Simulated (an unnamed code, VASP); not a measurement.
**KBr: VASP beside the unnamed code**

POSCAR

```
KBr
1.0
    0.0000000000      3.2925000000      3.2925000000
    3.2925000000      0.0000000000      3.2925000000
    3.2925000000      3.2925000000      0.0000000000
K Br
1 1
Direct
   -0.0284738041     -0.0284738041      0.0284738041
    0.5000000000      0.5000000000      0.5000000000
```

INCAR.step1

```
SYSTEM = KBr
PREC = Accurate
ENCUT = 520
ISMEAR = 0
SIGMA = 0.05
LREAL = .False.
LASPH = .True.
NELM = 100
NBANDS = 15
GGA = PE
ALGO = Normal
EDIFF = 1E-4
LWAVE = .True.
LCHARG = .False.
```

INCAR.step2

```
SYSTEM = KBr
PREC = Accurate
ENCUT = 520
EDIFF = 1E-7
ISMEAR = 0
SIGMA = 0.05
LREAL = .False.
LASPH = .True.
NELM = 100
ALGO = Normal
ISIF = 2
LWAVE = .False.
LCHARG = .False.
METAGGA = R2SCAN
LMIXTAU = .True.
NBANDS = 15
ISTART = 1
```

The input KPOINTS:

```
Automatic mesh
0
Gamma
  6 6 6
  0 0 0
```

Input for the unnamed code:

```yaml
crystal:
  lattice:
    - [0.0, 3.2925, 3.2925]
    - [3.2925, 0.0, 3.2925]
    - [3.2925, 3.2925, 0.0]
  atoms:
    - { symbol: K, position: [-0.0284738041, -0.0284738041, 0.0284738041] }
    - { symbol: Br, position: [0.5, 0.5, 0.5] }
basis:
  ecutwfc: 500
kpoints:
  mp_grid: { grid: [6, 6, 6] }
hamiltonian:
  xc: r2scan
scf:
  occupations: { method: gaussian, width: 0.05 }
output:
  forces: true
  stress: true
  eigenvalues: true
```

Change from the starting cell: all K atoms moved +0.188 Å, as atom 1 towards its neighbour atom 2 (Br) at 3.292 Å.

Alike in both runs: task single point; functional r2SCAN; k mesh 6 × 6 × 6; occupations gaussian, width 0.05 eV; no spin polarisation.

```csv
,VASP,unnamed code
version,VASP 6.6.1,unnamed code
potentials or method,"VASP PAW PBE potentials, release 64 (K_sv, Br)","scalar-relativistic, plane waves, PAW"
plane-wave cutoff (eV),520,500
valence electrons in the cell,16,16
```

```tsv
	VASP	unnamed code	unnamed code less VASP
gap on the k mesh at the Fermi level (eV)	5.11	5.11	-0.002
least direct gap on the mesh (eV)	5.11	5.11	-0.002
pressure (GPa)	0.4	0.4	0.00
traceless stress, the component that is largest in VASP (GPa)	0.55	0.54	-0.008
rms of the force components (eV/Å)	0.165	0.163	-0.0021
```

VASP's potentials were made for PBE, not for r2SCAN. Atom by atom the forces differ by 0.002 eV/Å (rms over components). The functional is the same, so the differences come from potentials, cutoffs and numerics.

Cost of the runs:

- unnamed code: 7.1 s of wall time on 1 thread of an Arm Neoverse V1, started by `dft run input.yaml --threads 1 --pin off --max-ram 2560MiB --backend cpu --events-out ev --progress --plain --runs-dir out`.

Each time is that of a single run on a shared host, so it is rough. A time includes anything else that the run computed. The unnamed code was a development build. These times show the scale of the cost.
